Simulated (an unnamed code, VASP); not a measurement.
# Zn5O3: VASP beside the unnamed code

INCAR

```
PREC     = Accurate       # precision mode
ENCUT    = 1340           # plane-wave cutoff, eV
EDIFF    = 1E-7           # SCF threshold, eV
ISMEAR   = 0              # smearing method
SIGMA    = 0.2            # smearing width, eV
LREAL    = False          # projectors in reciprocal space
LASPH    = True           # aspherical terms in the spheres
NELM     = 120            # most SCF steps
ALGO     = Normal         # electronic algorithm
ISIF     = 3              # what is computed and relaxed
LWAVE    = False          # write WAVECAR
LCHARG   = False          # write CHGCAR
GGA      = PE             # functional
IBRION   = 2              # ionic algorithm
NSW      = 36             # ionic steps
EDIFFG   = -0.08          # ionic threshold
GGA_COMPAT= False        
NELMIN   = 4
```

Contents of KPOINTS:

```
Automatic mesh
0
Gamma
  6 6 2
```

POSCAR

```
Zn5O3
1.0
    3.2000000000      0.0000000000      0.0000000000
   -1.6000000000      2.7712812900      0.0000000000
    0.0000000000      0.0000000000     11.7000000000
Zn O
5 3
Direct
    0.3333333300      0.6666666700      0.1970000000
    0.0000000000      0.0000000000      0.0000000000
    0.3333333300      0.6666666700      0.8030000000
    0.6666666700      0.3333333300      0.6110000000
    0.6666666700      0.3333333300      0.3890000000
    0.0000000000      0.0000000000      0.1970000000
    0.3333333300      0.6666666700      0.0000000000
    0.0000000000      0.0000000000      0.8030000000
```

Input for the unnamed code:

```yaml
crystal:
  lattice:
    - [3.2, 0.0, 0.0]
    - [-1.6, 2.77128129, 0.0]
    - [0.0, 0.0, 11.7]
  atoms:
    - { symbol: Zn, position: [0.33333333, 0.66666667, 0.197] }
    - { symbol: Zn, position: [0.0, 0.0, 0.0] }
    - { symbol: Zn, position: [0.33333333, 0.66666667, 0.803] }
    - { symbol: Zn, position: [0.66666667, 0.33333333, 0.611] }
    - { symbol: Zn, position: [0.66666667, 0.33333333, 0.389] }
    - { symbol: O, position: [0.0, 0.0, 0.197] }
    - { symbol: O, position: [0.33333333, 0.66666667, 0.0] }
    - { symbol: O, position: [0.0, 0.0, 0.803] }
basis:
  ecutwfc: 420
kpoints:
  mp_grid: { grid: [6, 6, 2] }
hamiltonian:
  xc: pbe
scf:
  occupations: { method: gaussian, width: 0.2 }
  lower_state_search: "off"
output:
  forces: true
  stress: true
  eigenvalues: true
relax:
  adjacent_minimum: "off"
  f_tol: 0.08
  max_steps: 16
  cell: { stress_tol: 0.8 }
```

Alike in both runs: task relaxation of cell and atoms; functional PBE; k mesh 6 × 6 × 2; occupations gaussian, width 0.2 eV; no spin polarisation.

|  | VASP | unnamed code |
| --- | --- | --- |
| version | VASP 6.6.1 | unnamed code |
| potentials or method | VASP PAW PBE potentials, release 64 (Zn, O_h) | scalar-relativistic, plane waves, PAW |
| plane-wave cutoff (eV) | 1340 | 420 |
| valence electrons in the cell | 78 | 78 |

The unnamed code gave:

| Quantity | Value |
| --- | --- |
| gap on the k mesh at the Fermi level, each at its own relaxed structure (eV) | none |
| relaxed volume (Å³/atom) | 15.60 |
| relaxed length of the cell vector where the two differ most in proportion (Å) | 12.963 |

Problem. Estimate VASP's values.

Solution. gap on the k mesh at the Fermi level, each at its own relaxed structure (eV): none; relaxed volume (Å³/atom): 15.92; relaxed length of the cell vector where the two differ most in proportion (Å): 13.163.

A gap of «none» marks a metal or a gap that the smearing closes.

The k mesh is coarse, so the values compare programs but aren't converged. Noted on VASP's run: the volume moved by over 15 %.

How long it took:

- unnamed code: 61 s of wall time on 1 thread of an Arm Neoverse V2, started by `dft run input.yaml --threads 1 --pin off --max-ram 2560MiB --backend cpu --events-out ev --progress --plain --runs-dir out`.

Each run was timed once on a host shared with other jobs, which can slow it. The unnamed code's time covers its whole relaxation, of 7 steps. The unnamed code was a development build.
